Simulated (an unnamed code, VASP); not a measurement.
GaN in VASP and in the unnamed code

```xyz
2
Lattice="3.1806 0.0000 0.0000 -1.5903 2.7545 0.0000 0.0000 0.0000 24.6000" Properties=species:S:1:pos:R:3 pbc="T T T"
Ga    0.0000    1.8363    8.2000
N     1.5903    0.9182    8.2000
```

Alike in both runs: task single point; functional PBE-based screened hybrid with a share of 0.4 of exact exchange and HFSCREEN = 0.3; k mesh 6 × 6 × 1; no spin polarisation.

```csv
,VASP,unnamed code
version,VASP 6.6.1,unnamed code
potentials or method,"VASP PAW PBE potentials, release 64 (Ga_d, N)",plane waves
plane-wave cutoff (eV),520,420
occupations,"gaussian, width 0.01 eV",fixed
valence electrons in the cell,18,18
```

|  | VASP | unnamed code | unnamed code less VASP |
| --- | --- | --- | --- |
| gap on the k mesh at the Fermi level (eV) | 3.96 | 3.95 | -0.008 |

VASP's potentials were made for PBE, not for PBE-based screened hybrid. The unnamed code's warnings: stress exchange threshold loose, stress scf threshold loose.

Run times:

- unnamed code: 30 s of wall time on 4 threads of an Arm Neoverse V1, started by `dft run input.yaml --threads 4 --pin off --max-ram 4608MiB --backend cpu --events-out ev --progress --plain --runs-dir out`.

Each run was timed once on a shared host, so it is rough. A time includes anything else that the run computed. The unnamed code was a development build.
